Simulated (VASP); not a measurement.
GeB16N16, 33 atoms in the cell. The cell holds a slab with vacuum, 33 atoms: a = 10.040 Å, b = 10.040 Å, c = 13.000 Å, α = 90.00°, β = 90.00°, γ = 120.00°. 

| Item | Value |
| --- | --- |
| Program | VASP 6.6.1 |
| Task | single point |
| Functional | LDA |
| Potentials or basis | VASP PAW LDA potentials, release 64 (B, N, Ge_d) |
| Cutoff | 520 eV |
| k mesh | 1 × 1 × 1 |
| Occupations | gaussian, width 0.05 eV |
| Spin | no spin polarisation |
| Dipole correction | no |
| Further INCAR settings | LREAL = Auto; ALGO = Normal; EDIFF = 1e-06; NBANDS = 93; NELMDL = -8 |

Potentials or basis: VASP PAW LDA potentials, release 64 (B, N, Ge_d).

Run with:

```console
$ cat potpaw_LDA.64/B/POTCAR potpaw_LDA.64/N/POTCAR potpaw_LDA.64/Ge_d/POTCAR > POTCAR
$ mpirun -np 1 vasp_gam > vasp.out
```

Hardware: 1 thread of Intel Xeon 8481C, on a shared host.

**Question.** How long does it take, and how much memory?

**Answer.** Run time: 7.7 min on 1 thread of Intel Xeon 8481C, on a shared host, peak memory 0.76 GiB. Counts: scf iterations 29, k points 1.
